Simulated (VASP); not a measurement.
## HfO2: single point with r2SCAN

HfO2:

```
Hf O
1.0
     4.81353    0.00000    0.00000
     0.00000    4.81353    0.00000
     0.00000    0.00000    3.20542
Hf O
2 4
Direct
  0.00000 0.00000 0.00000
  0.50000 0.50000 0.50000
  0.15897 0.76906 0.44596
  0.30504 0.30504 0.00000
  0.69496 0.69496 0.00000
  0.80504 0.19496 0.50000
```

This cell differs from its parent crystal: atom 3 (O) moved -0.300 Å along Cartesian [1 1 1].

```yaml
Program: VASP 6.6.1
Task: single point
Functional: r2SCAN
Potentials_or_basis: VASP PAW PBE potentials, release 64 (Hf_pv, O)
Cutoff: 520 eV
k_mesh: 6 × 6 × 8
Occupations: gaussian, width 0.05 eV
Spin: no spin polarisation
```

```
Pressure               : 0.8 GPa
Largest force          : 2.237 eV/Å
Band gap on the k mesh : 4.55 eV
```

Forces on the atoms (eV/Å):
```
Hf  -0.442  0.158 -0.615
Hf   0.059  0.156 -0.049
O    1.228  0.412  1.825
O    0.083 -0.640 -0.266
O   -0.831 -0.004 -0.333
O   -0.097 -0.082 -0.562
```

Stress tensor (GPa, compression positive):
```
 0.81 -0.22  2.75
-0.22  0.40 -2.91
 2.75 -2.91  1.28
```

Levels at points of the mesh, in eV from the valence-band top:
```
           k point  band 20  band 21  band 22  band 23  band 24  band 25
(0.00, 0.00, 0.00)    -0.50    -0.47     0.00     4.55     4.70     5.84
(0.50, 0.00, 0.00)    -1.33    -0.74    -0.65     5.07     5.18     6.63
(0.00, 0.50, 0.00)    -1.30    -0.67    -0.47     5.05     5.24     6.62
(0.50, 0.50, 0.00)    -1.17    -0.85    -0.79     4.75     4.83     6.20
(0.00, 0.00, 0.50)    -1.80    -0.95    -0.90     5.77     6.17     6.53
(0.50, 0.00, 0.50)    -1.46    -0.99    -0.93     4.58     4.89     6.65
(0.00, 0.50, 0.50)    -1.50    -0.99    -0.81     4.76     4.98     6.77
(0.50, 0.50, 0.50)    -0.99    -0.51    -0.48     5.47     5.77     6.39
```

Wall time 15 min on 1 thread of Intel(R) Xeon(R) Platinum 8259CL CPU @ 2.50GHz (Skylake/Cascade Lake), with other jobs on the host, peak memory 0.38 GiB.

Caveat: the cell differs from its parent crystal (atom 3 (O) moved -0.300 Å along Cartesian [1 1 1]); the PAW data sets were made with another functional, which shifts forces and pressure a little; spin-orbit coupling is left out, which moves the levels of the heavy elements. A k mesh can miss the band edges.
